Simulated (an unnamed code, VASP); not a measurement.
# W in VASP and in the unnamed code

Contents of INCAR:

```
SYSTEM = W
ALGO = Fast
EDIFF = 1E-6
ENCUT = 520
ISIF = 2
ISMEAR = 0
LASPH = .TRUE.
LCHARG = .FALSE.
LREAL = .FALSE.
LWAVE = .FALSE.
NBANDS = 13
NELM = 60
PREC = Accurate
SIGMA = 0.15
```

File KPOINTS:

```
k-points
0
G
  20 20 20
  0 0 0
```

POSCAR

```
W
1.0
   -0.0744929544      1.9864787842      2.1354646930
    1.9119858298      0.0000000000      2.0609717386
    1.9864787842      1.9864787842     -0.0744929544
W
1
Direct
    0.0000000000      0.0000000000      0.0000000000
```

Input for the unnamed code:

```yaml
crystal:
  lattice:
    - [-0.0744929544, 1.9864787842, 2.135464693]
    - [1.9119858298, 0.0, 2.0609717386]
    - [1.9864787842, 1.9864787842, -0.0744929544]
  atoms:
    - { symbol: W, position: [0.0, 0.0, 0.0] }
basis:
  ecutwfc: 420
kpoints:
  mp_grid: { grid: [20, 20, 20] }
hamiltonian:
  xc: lda
  pseudopotentials: { kind: paw, paw: { folder: soft_1 } }
scf:
  occupations: { method: gaussian, width: 0.15 }
output:
  forces: true
  stress: true
  eigenvalues: true
  write_density: true
  write_potential: true
  elf: true
  volumetric_format: npy
```

Change from the starting cell: engineering shear strain xz -0.0750, normal strain along z +0.0750.

Alike in both runs: task single point; functional LDA; k mesh 20 × 20 × 20; occupations gaussian, width 0.15 eV; no spin polarisation.

|  | VASP | unnamed code |
| --- | --- | --- |
| version | VASP 6.6.1 | unnamed code |
| potentials or method | VASP PAW LDA potentials, release 64 (W_sv) | scalar-relativistic, plane waves, PAW |
| plane-wave cutoff (eV) | 520 | 420 |
| valence electrons in the cell | 14 | 14 |

VASP gave:

- gap on the k mesh at the Fermi level (eV): none
- pressure (GPa): -17.3
- traceless stress, the component that is largest in VASP (GPa): 5.24

**Question.** What did the unnamed code give for the same quantities?

**Answer.** gap on the k mesh at the Fermi level (eV): none; pressure (GPa): -18.6; traceless stress, the component that is largest in VASP (GPa): 5.26.

The unnamed code warns that its potentials were made for another functional, while VASP's fit it. LDA's correlation is that of Perdew and Zunger in VASP and of Perdew and Wang (1992) in the unnamed code. A gap of «none» marks a metal or a gap that the smearing closes.

Spin-orbit coupling is off throughout.

Time and hardware:

- unnamed code: 11 s of wall time on 1 thread of an AMD EPYC 9R45 (Zen 5), started by `dft run input.yaml --threads 1 --pin off --max-ram 2048MiB --backend cpu --events-out ev --progress --plain --runs-dir out`.

Each run was timed once on a host shared with other jobs, which can slow it. A time includes anything else that the run computed. The unnamed code was a development build. These times show the scale of the cost.
